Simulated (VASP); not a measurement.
The system is Li4ZrO3.

```
Li Zr O
1.0
     0.00000    3.62198    3.62198
     3.62198    0.00000    3.62198
     3.62198    3.62198    0.00000
Li Zr O
4 1 3
Direct
  0.62227 0.62227 0.62227
  0.62227 0.62227 0.13320
  0.62227 0.13320 0.62227
  0.13320 0.62227 0.62227
  0.00000 0.00000 0.00000
  0.75000 0.75000 0.75000
  0.25000 0.25000 0.25000
  0.50000 0.50000 0.50000
```

The cell was generated, and may not be a known phase.

```yaml
Program: VASP 6.6.1
Task: relaxation of cell and atoms
Functional: PBE
Potentials_or_basis: VASP PAW PBE potentials, release 64 (Li_sv, Zr_sv, O)
Cutoff: 750 eV
k_mesh: 3 × 3 × 3
Occupations: gaussian, width 0.15 eV
Spin: no spin polarisation
```

At the start: pressure 13.7 GPa; volume 11.88 Å³/atom.

Q: How do energy, volume and symmetry change on relaxing?

A: Over 6 steps the energy falls by 93.7 meV/atom and the volume is 14.45 Å³/atom (+21.7 %); space group F-43m (No. 216, to 0.1 Å) before and after.

The path:
```csv
step,energy change (eV),largest force (eV/Å),pressure (GPa),volume (Å³)
1,0.0000,0.6568,13.73,95.03
2,-0.6813,0.5982,2.55,109.73
3,-0.6981,0.7956,0.69,113.67
4,-0.6987,0.7710,0.93,113.12
5,-0.7470,0.1518,-0.32,116.23
6,-0.7496,0.0144,-0.12,115.64
```

Final structure:
```yaml
crystal:
  lattice:
    - [0.00000, 3.86684, 3.86684]
    - [3.86684, 0.00000, 3.86684]
    - [3.86684, 3.86684, 0.00000]
  atoms:
    - { symbol: Li, position: [0.62314, 0.62314, 0.62314] }
    - { symbol: Li, position: [0.62314, 0.62314, 0.13058] }
    - { symbol: Li, position: [0.62314, 0.13058, 0.62314] }
    - { symbol: Li, position: [0.13058, 0.62314, 0.62314] }
    - { symbol: Zr, position: [0.00000, 0.00000, 0.00000] }
    - { symbol: O, position: [0.75000, 0.75000, 0.75000] }
    - { symbol: O, position: [0.25000, 0.25000, 0.25000] }
    - { symbol: O, position: [0.50000, 0.50000, 0.50000] }
```

Caveat: the k points lie up to 0.47 Å⁻¹ apart in the final cell; the volume moved by over 15 % at a fixed basis, so the end points are rough.

The PBE cell relaxation behind this (8 atoms in its input) took 3.1 min of wall time on one MPI rank of Intel Xeon 8481C. The command was `mpirun -np 1 vasp_std > vasp.out`. The host was shared with other jobs, which can slow a run.
